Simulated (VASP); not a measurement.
# Ni (C2/m) in VASP: single point with PBE

Aim: the single point of Ni with PBE.

Everything below comes from runs of VASP 6.6.1. Logs are shortened: lines on timing, memory, paths and dates and some standing lists are left out, and cuts for length are marked.

## (1) The cell of the first run

Symmetry: C2/m, No. 12, monoclinic system. Conventional cell: a = 3.520 Å, b = 3.520 Å, c = 3.520 Å, α = 90.00°, β = 90.00°, γ = 90.00°. Ni (site symmetry m) has 12 Ni at 2.46 to 2.52 Å within 3.2 Å.

## (2) Single point, PBE, collinear spin, antiferromagnetic start

INCAR reads:

```
SYSTEM = Ni
PREC = Accurate ; ENCUT = 600
EDIFF = 1E-6 ; ISMEAR = -1
SIGMA = 0.1 ; LREAL = .FALSE.
LASPH = .TRUE. ; NELM = 200
ALGO = Normal ; ISIF = 2
LWAVE = .FALSE. ; LCHARG = .TRUE.
ISPIN = 2 ; MAGMOM = 0.7 -0.7
LORBIT = 11 ; LMAXMIX = 4
GGA = PE ; LELF = .TRUE.
LVHAR = .TRUE. ; NBANDS = 21
GGA_COMPAT = .FALSE.
```

KPOINTS reads:

```
regular mesh
0
G
  8 8 6
  0 0 0
```

POSCAR reads:

```
Ni
1.0
    2.4890158698      0.0000000000      0.0000000000
    0.0000000000      2.4890158698      0.0000000000
    0.0000000000      0.0000000000      3.5200000000
Ni
2
Direct
    0.0000000000      0.0000000000      0.0000000000
    0.5060000000      0.5060000000      0.5060000000
```

Potentials or basis: VASP PAW PBE potentials, release 64 (Ni).

The run is started by

```bash
$ cat potpaw_PBE.64/Ni/POTCAR > POTCAR
$ mpirun -np 1 vasp_std > vasp.out
```

OUTCAR:

```text
SYSTEM = Ni
   PREC = Accurate
   ENCUT = 600
   EDIFF = 1E-6
   ISMEAR = -1
   LREAL = .FALSE.
   LASPH = .TRUE.
   NELM = 200
   ISIF = 2
   ISPIN = 2
   LORBIT = 11
   GGA = PE

 ion  position               nearest neighbor table
   1  0.000  0.000  0.000-   2 2.46   2 2.47   2 2.47   2 2.49   2 2.49   2 2.50   2 2.50   2 2.52

   2  0.506  0.506  0.506-   1 2.46   1 2.47   1 2.47   1 2.49   1 2.49   1 2.50   1 2.50   1 2.52

  LATTYP: Found a simple tetragonal cell.
 ALAT       =     2.4890158698
 C/A-ratio  =     1.4142135624

  Lattice vectors:

 A1 = (   2.4890158698,   0.0000000000,   0.0000000000)
 A2 = (   0.0000000000,   2.4890158698,   0.0000000000)
 A3 = (   0.0000000000,   0.0000000000,   3.5200000000)

Analysis of symmetry for initial positions (statically):
=====================================================================
 Subroutine PRICEL returns:
 Original cell was already a primitive cell.

 Routine SETGRP: Setting up the symmetry group for a
 simple tetragonal supercell.

 Subroutine GETGRP returns: Found  4 space group operations
 (whereof  2 operations were pure point group operations)
 out of a pool of 16 trial point group operations.

The static configuration has the point symmetry C_1h.
 The point group associated with its full space group is C_2h.

Analysis of symmetry for dynamics (positions and initial velocities):
=====================================================================
 Subroutine PRICEL returns:
 Original cell was already a primitive cell.

 Routine SETGRP: Setting up the symmetry group for a
 simple tetragonal supercell.

 Subroutine GETGRP returns: Found  4 space group operations
 (whereof  2 operations were pure point group operations)
 out of a pool of 16 trial point group operations.

The dynamic configuration has the point symmetry C_1h.
 The point group associated with its full space group is C_2h.

Analysis of structural, dynamic, and magnetic symmetry:
=====================================================================
 Subroutine PRICEL returns:
 Original cell was already a primitive cell.

 Routine SETGRP: Setting up the symmetry group for a
 simple tetragonal supercell.

 Subroutine GETGRP returns: Found  4 space group operations
 (whereof  2 operations were pure point group operations)
 out of a pool of 16 trial point group operations.

The overall configuration has the point symmetry C_1h.
 The point group associated with its full space group is C_2h.

 Subroutine INISYM returns: Found  4 space group operations
 (whereof  2 operations are pure point group operations),
 and found     1 'primitive' translations

----------------------------------------------------------------------------------------

                                     Primitive cell

  volume of cell :      21.8071

  direct lattice vectors                    reciprocal lattice vectors
     2.489015870  0.000000000  0.000000000     0.401765217  0.000000000  0.000000000
     0.000000000  2.489015870  0.000000000     0.000000000  0.401765217  0.000000000
     0.000000000  0.000000000  3.520000000     0.000000000  0.000000000  0.284090909

  length of vectors
     2.489015870  2.489015870  3.520000000     0.401765217  0.401765217  0.284090909

  position of ions in fractional coordinates (direct lattice)
     0.000000000  0.000000000  0.000000000
     0.506000000  0.506000000  0.506000000

  ion indices of the primitive-cell ions
   primitive index   ion index
                 1           1
                 2           2

----------------------------------------------------------------------------------------

 KPOINTS: regular mesh

Automatic generation of k-mesh.
 Grid dimensions read from file:
 generate k-points for:    8    8    6

 Generating k-lattice:

  Cartesian coordinates                     Fractional coordinates (reciprocal lattice)
     0.050220652  0.000000000  0.000000000     0.125000000  0.000000000  0.000000000
     0.000000000  0.050220652  0.000000000     0.000000000  0.125000000  0.000000000
     0.000000000  0.000000000  0.047348485     0.000000000  0.000000000  0.166666667

  Length of vectors
     0.050220652  0.050220652  0.047348485

  Shift w.r.t. Gamma in fractional coordinates (k-lattice)
     0.000000000  0.000000000  0.000000000

 Subroutine IBZKPT returns following result:
 ===========================================

 Found    114 irreducible k-points:

 Following reciprocal coordinates:
            Coordinates               Weight
  0.000000  0.000000  0.000000      1.000000
  0.125000  0.000000  0.000000      4.000000
  0.250000  0.000000  0.000000      4.000000
  0.375000  0.000000  0.000000      4.000000
  0.500000  0.000000  0.000000      2.000000
  0.125000  0.125000  0.000000      2.000000
[... 16 lines left out ...]
  0.125000  0.000000  0.166667      4.000000
 -0.125000  0.000000  0.166667      4.000000
 [... further k-points ...]
   k-points           NKPTS =    114   k-points in BZ     NKDIM =    114   number of bands    NBANDS=     21
   number of dos      NEDOS =    301   number of ions     NIONS =      2
   total plane-waves  NPLWV =  11200
   dimension x,y,z NGX =    20 NGY =   20 NGZ =   28
   dimension x,y,z NGXF=    40 NGYF=   40 NGZF=   56
   ions per type =               2
   NGX,Y,Z   is equivalent  to a cutoff of  13.36, 13.36, 13.22 a.u.
   NGXF,Y,Z  is equivalent  to a cutoff of  26.72, 26.72, 26.45 a.u.
 SYSTEM =  Ni
   PREC   = accura    normal or accurate (medium, high low for compatibility)
   ISTART =      0    job   : 0-new  1-cont  2-samecut
   ICHARG =      2    charge: 1-file 2-atom 10-const
   ISPIN  =      2    spin polarized calculation?
   LNONCOLLINEAR =      F non collinear calculations
   LSORBIT =      F    spin-orbit coupling
   LASPH  =      T    aspherical Exc in radial PAW
   ENCUT  =  600.0 eV  44.10 Ry    6.64 a.u.   4.97  4.97  7.03*2*pi/ulx,y,z
   NELM   =    200;   NELMIN=  2; NELMDL= -5     # of ELM steps
   EDIFF  = 0.1E-05   stopping-criterion for ELM
   LREAL  =      F    real-space projection
   EDIFFG = 0.1E-04   stopping-criterion for IOM
   NSW    =      0    number of steps for IOM
   IBRION =     -1    ionic relax: 0-MD 1-quasi-New 2-CG
   NFREE  =      0    steps in history (QN), initial steepest desc. (CG)
   ISIF   =      2    stress and relaxation
   ISYM   =      2    0-nonsym 1-usesym 2-fastsym
   POTIM  = 0.5000    time-step for ionic-motion
   TEBEG  =    0.0;   TEEND  =   0.0 temperature during run
   PSTRESS=    0.0 pullay stress
   NELECT =      20.0000    total number of electrons
   NUPDOWN=      -1.0000    fix difference up-down
   EMIN   =  10.00;   EMAX   =-10.00  energy-range for DOS
   EFERMI =   0.00;   METHOD = LEGACY
   ISMEAR =    -1;   SIGMA  =   0.10  broadening in eV -4-tet -1-fermi 0-gaus
   EFERMI_NEDOS =   21; number of points for ismear=-14 and -15
   IALGO  =     38    algorithm
   IMIX   =      4    mixing-type and parameters
     AMIX     =   0.40;   BMIX     =  1.00
     AMIX_MAG =   1.60;   BMIX_MAG =  1.00
  volume/ion in A,a.u.               =      10.90        73.58
  Fermi-wavevector in a.u.,A,eV,Ry     =   1.590568  3.005737 34.421456  2.529906
  Thomas-Fermi vector in A             =   2.689243
   LORBIT       =     11    0 simple, 1 ext, 2 COOP (PROOUT), +10 PAW based schemes
   GGA     = PE    functional components
   LHFCALC =     F    Hartree Fock is set to
   AEXX    =    0.0000 exact exchange contribution
   IVDW    =     0    specifies the selected vdW correction
   LEPSILON=     F    determine dielectric tensor
   LRPA    =     F    only Hartree local field effects (RPA)
 spin polarized calculation
  energy-cutoff  :      600.00
  volume of cell :       21.81
 maximum number of plane-waves:       760
   NGX =  9   NGY =  9   NGZ = 15

 number of electron      19.9999995 magnetization      -0.0000000

 Free energy of the ion-electron system (eV)
  ---------------------------------------------------
  ext. energy  EPLUGINS =         0.00000000
  ---------------------------------------------------
  free energy    TOTEN  =       -10.91234987 eV

  energy without entropy =      -10.72762823  energy(sigma->0) =      -10.81998905

 E-fermi :   9.1767     XC(G=0): -13.2417

 val. band max:        9.1760171204   @ k =  -0.2500   0.0000   0.3333
 cond. band min:       9.1779529044   @ k =   0.5000   0.3750   0.3333
 fundamental gap:      0.0019357840
 Fermi energy:         9.1767272335

 spin component 1

 k-point     1 :       0.0000    0.0000    0.0000
  band No.  band energies     occupation
      1       0.3329      1.00000
      2       4.8929      1.00000
      3       5.4887      1.00000
      4       7.3073      1.00000
      5       7.3086      1.00000
      6       7.3159      1.00000
[... 13 lines left out ...]
     20      36.8884      0.00000
     21      36.8976      0.00000
[... 529 lines left out ...]
 k-point    24 :      -0.1250    0.0000    0.1667
  band No.  band energies     occupation
      1       1.0883      1.00000
      2       5.1073      1.00000
      3       5.7219      1.00000
      4       7.1205      1.00000
      5       7.4548      1.00000
      6       7.4582      1.00000
[... 13 lines left out ...]
     20      35.4194      0.00000
     21      36.4689      0.00000

 [... further k-points ...]

 spin component 2

 k-point     1 :       0.0000    0.0000    0.0000
  band No.  band energies     occupation
      1       0.3329      1.00000
      2       4.8929      1.00000
      3       5.4887      1.00000
      4       7.3073      1.00000
      5       7.3086      1.00000
      6       7.3159      1.00000
[... 13 lines left out ...]
     20      36.8884      0.00000
     21      36.8976      0.00000
[... 529 lines left out ...]
 k-point    24 :      -0.1250    0.0000    0.1667
  band No.  band energies     occupation
      1       1.0883      1.00000
      2       5.1073      1.00000
      3       5.7219      1.00000
      4       7.1205      1.00000
      5       7.4548      1.00000
      6       7.4582      1.00000
[... 13 lines left out ...]
     20      35.4194      0.00000
     21      36.4689      0.00000

 [... further k-points ...]

------------------------ aborting loop because EDIFF is reached ----------------------------------------

  FORCE on cell =-STRESS in cart. coord.  units (eV):
  Direction    XX          YY          ZZ          XY          YZ          ZX
  --------------------------------------------------------------------------------------
  -------------------------------------------------------------------------------------
  Total       -0.0535520     -0.0535520     -0.1739037      0.0014269      0.0067130      0.0067130
  in kB       -3.9344889     -3.9344889    -12.7767812      0.1048355      0.4932056      0.4932056
  external PRESSURE =      -6.8819196 kB  Pullay stress =       0.0000000 kB

 VOLUME and BASIS-vectors are now :
 -----------------------------------------------------------------------------
  energy-cutoff  :      600.00
  volume of cell :       21.81
      direct lattice vectors                 reciprocal lattice vectors
     2.489015870  0.000000000  0.000000000     0.401765217  0.000000000  0.000000000
     0.000000000  2.489015870  0.000000000     0.000000000  0.401765217  0.000000000
     0.000000000  0.000000000  3.520000000     0.000000000  0.000000000  0.284090909

 POSITION                                       TOTAL-FORCE (eV/Angst)
 -----------------------------------------------------------------------------------
      0.00000      0.00000      0.00000         0.067464      0.067464      0.175208
      1.25944      1.25944      1.78112        -0.067464     -0.067464     -0.175208
 -----------------------------------------------------------------------------------
    total drift:                               -0.000086     -0.000086     -0.000079

  FREE ENERGIE OF THE ION-ELECTRON SYSTEM (eV)
  ---------------------------------------------------
  free  energy   TOTEN  =       -10.9123498665 eV

  energy  without entropy=      -10.7276282272  energy(sigma->0) =      -10.81998905

 total charge

# of ion       s       p       d       tot
------------------------------------------
    1        0.494   0.493   8.322   9.308
    2        0.494   0.493   8.322   9.308
--------------------------------------------------
tot          0.987   0.985  16.644  18.617

 magnetization (x)

# of ion       s       p       d       tot
------------------------------------------
    1        0.000   0.000   0.001   0.001
    2       -0.000  -0.000  -0.001  -0.001
--------------------------------------------------
tot          0.000   0.000   0.000   0.000
```

It took 3.3 min on 1 thread of Intel Xeon 8481C, shared host; peak memory 0.21 GiB.

Results:

```yaml
Free_energy: -10.9123 eV
Pressure: -0.7 GPa
Largest_force: 0.200 eV/Å
Band_gap_on_the_k_mesh: zero (filled and empty bands overlap)
Net_moment: 0.00 μB per cell
Valence_electrons_inside_the_program's_atomic_spheres: Ni 9.31
```

Forces on the atoms (eV/Å):
```
Ni   0.067  0.067  0.175
Ni  -0.067 -0.067 -0.175
```

Stress tensor (GPa, compression positive):
```
-0.39  0.01  0.05
 0.01 -0.39  0.05
 0.05  0.05 -1.28
```

Levels at points of the mesh, in eV from the Fermi level:
Spin up:
```csv
k point,band 8,band 9,band 10,band 11,band 12,band 13
"(0.00, 0.00, 0.00)",-0.77,-0.05,0.14,0.14,2.60,9.49
"(0.50, 0.00, 0.00)",-1.22,-0.82,-0.76,1.39,1.45,11.69
"(0.50, 0.50, 0.00)",0.14,0.15,0.15,2.60,2.60,9.49
"(0.00, 0.00, 0.50)",-1.05,-0.98,-0.98,-0.44,-0.39,19.38
"(0.50, 0.00, 0.50)",-0.15,-0.04,-0.04,-0.04,-0.02,6.03
"(0.50, 0.50, 0.50)",-0.86,0.15,0.15,7.90,7.90,8.05
```
Spin down:
| k point | band 6 | band 7 | band 8 | band 9 | band 10 | band 11 | band 12 | band 13 | band 14 | band 15 |
| --- | --- | --- | --- | --- | --- | --- | --- | --- | --- | --- |
| (0.00, 0.00, 0.00) | -1.86 | -0.78 | -0.77 | -0.05 | 0.14 | 0.14 | 2.60 | 9.49 | 14.98 | 14.98 |
| (0.50, 0.00, 0.00) | -2.27 | -1.23 | -1.22 | -0.82 | -0.76 | 1.39 | 1.45 | 11.69 | 11.81 | 13.06 |
| (0.50, 0.50, 0.00) | -0.06 | 0.14 | 0.14 | 0.15 | 0.15 | 2.60 | 2.60 | 9.49 | 9.49 | 14.98 |
| (0.00, 0.00, 0.50) | -1.36 | -1.05 | -1.05 | -0.98 | -0.98 | -0.44 | -0.39 | 19.38 | 19.38 | 19.49 |
| (0.50, 0.00, 0.50) | -1.91 | -0.17 | -0.15 | -0.04 | -0.04 | -0.04 | -0.02 | 6.03 | 6.03 | 22.29 |
| (0.50, 0.50, 0.50) | -2.53 | -0.86 | -0.86 | 0.15 | 0.15 | 7.90 | 7.90 | 8.05 | 8.06 | 10.20 |

Caveat: the moments typed at the start vanished in this run.
